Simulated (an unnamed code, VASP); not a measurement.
## H18C8N4O5: VASP beside the unnamed code

```
H C N O
1.0
     5.14352   -2.46800   -0.00945
     5.14352    2.46800   -0.00945
    -0.24206    0.00000   11.50492
H C N O
18 8 4 5
Direct
  0.75881 0.32630 0.76788
  0.67370 0.24119 0.23212
  0.93164 0.01936 0.60551
  0.98064 0.06836 0.39449
  0.08604 0.18206 0.94827
  0.81794 0.91396 0.05173
  0.38192 0.93513 0.86767
  0.06487 0.61808 0.13233
  0.15585 0.30906 0.82960
  0.69094 0.84415 0.17040
  0.42929 0.82669 0.53343
  0.17331 0.57071 0.46657
  0.54770 0.84844 0.67524
  0.15156 0.45230 0.32476
  0.25392 0.18390 0.60183
  0.81610 0.74608 0.39817
  0.63811 0.48217 0.04129
  0.51783 0.36189 0.95871
  0.91190 0.89608 0.83126
  0.10392 0.08810 0.16874
  0.97250 0.09952 0.78206
  0.90048 0.02750 0.21794
  0.11875 0.93560 0.66829
  0.06440 0.88125 0.33171
  0.35078 0.94879 0.61717
  0.05121 0.64922 0.38283
  0.06998 0.63489 0.77731
  0.36511 0.93002 0.22269
  0.16120 0.12882 0.86058
  0.87118 0.83880 0.13942
  0.25355 0.62642 0.69266
  0.37358 0.74645 0.30734
  0.72509 0.97630 0.91248
  0.02370 0.27491 0.08752
  0.45151 0.54849 0.00000
```

Alike in both runs: functional PBEsol; k mesh 4 × 4 × 2; occupations gaussian, width 0.02 eV; no spin polarisation.

The unnamed code relaxed the structure, and its values are those at the end. VASP's run is a single point on that final structure, the one shown.

|  | VASP | unnamed code |
| --- | --- | --- |
| version | VASP 6.6.1 | unnamed code |
| potentials or method | VASP PAW PBE potentials, release 64 (H, C, N, O) | scalar-relativistic, plane waves, PAW |
| plane-wave cutoff (eV) | 520 | 420 |
| valence electrons in the cell | 100 | 100 |

VASP gave:

| Item | Value |
| --- | --- |
| gap on the k mesh at the Fermi level (eV) | 3.63 |
| least direct gap on the mesh (eV) | 3.71 |
| pressure (GPa) | 0.4 |
| rms of the force components (eV/Å) | 0.075 |

**Question.** Estimate the unnamed code's values.

**Answer.** gap on the k mesh at the Fermi level (eV): 3.63; least direct gap on the mesh (eV): 3.71; pressure (GPa): 0.0; rms of the force components (eV/Å): 0.002.

VASP's potentials were made for PBE, not for PBEsol. The functional is the same, so the differences come from potentials, cutoffs and numerics.

How long it took:

|  | VASP | unnamed code |
| --- | --- | --- |
| wall time | not given | 56 s |
| run on | 1 core | 8 threads |
| processor | AMD EPYC 7R13 (Zen 3) | Arm Neoverse V1 |
| launch command | `mpirun -np 1 vasp_std > vasp.out` | `dft run input.yaml --threads 8 --pin off --max-ram 16384MiB --backend cpu --events-out ev --progress --plain --runs-dir out` |

Each time is that of a single run on a shared host, so it is rough. The unnamed code's time covers its whole relaxation, of 9 steps. The unnamed code was a development build.
